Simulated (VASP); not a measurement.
Set up this calculation in VASP 6.6.1, as the native input.

* Task: single point
* Functional: PBEsol
* Potentials or basis: VASP PAW PBE potentials, release 64 (Tl_d, Cl)
* Cutoff: 400 eV
* k mesh: 5 × 4 × 1
* Occupations: gaussian, width 0.05 eV
* Spin: no spin polarisation
* Dipole correction: yes
* Further INCAR settings: ALGO = Normal; EDIFF = 1e-06; NBANDS = 83; NELMDL = -8

The structure of TlCl lies in POSCAR:

```
TlCl
1.0
    5.3306014400      0.0000000000      0.0000000000
    0.0000000000      6.5286267750      0.0000000000
    0.0000000000      0.0000000000     24.2328725289
Tl Cl
7 7
Direct
    0.5000000000      0.6666666667      0.3094969443
    0.0000000000      0.3333333333      0.3729979629
    0.5000000000      0.0000000000      0.4364989814
    0.0000000000      0.6666666667      0.5000000000
    0.5000000000      0.3333333333      0.5635010186
    0.0000000000      0.0000000000      0.6270020371
    0.5000000000      0.6666666667      0.6905030557
    0.5000000000      0.1666666667      0.3094969443
    0.0000000000      0.8333333333      0.3729979629
    0.5000000000      0.5000000000      0.4364989814
    0.0000000000      0.1666666667      0.5000000000
    0.5000000000      0.8333333333      0.5635010186
    0.0000000000      0.5000000000      0.6270020371
    0.5000000000      0.1666666667      0.6905030557
```

The input as run:

INCAR

```
PREC = Accurate
ENCUT = 400
EDIFF = 1E-6
ISMEAR = 0
SIGMA = 0.05
LREAL = F
LASPH = T
NELM = 120
ALGO = Normal
ISIF = 2
LWAVE = F
LCHARG = T
LDIPOL = T
IDIPOL = 3
DIPOL = 0.5 0.5 0.500
GGA = PS
LELF = T
LVHAR = T
LVACPOTAV = T
NBANDS = 83
GGA_COMPAT = F
NELMDL = -8
```

KPOINTS

```
Automatic mesh
0
Gamma
  5 4 1
```

Potentials or basis: VASP PAW PBE potentials, release 64 (Tl_d, Cl).

The run is started by

```sh
$ cat potpaw_PBE.64/Tl_d/POTCAR potpaw_PBE.64/Cl/POTCAR > POTCAR
$ mpirun -np 1 vasp_std > vasp.out
```

It gave:

```yaml
Largest_force: 0.363 eV/Å
Band_gap_on_the_k_mesh: 2.25 eV
```

Caveat: the PAW data sets were made with another functional, which shifts forces and pressure a little; spin-orbit coupling is left out, which moves the levels of the heavy elements.

It took 11 min on 1 thread of Oxide Virtual Turin-like Processor, on a shared host, peak memory 0.72 GiB.
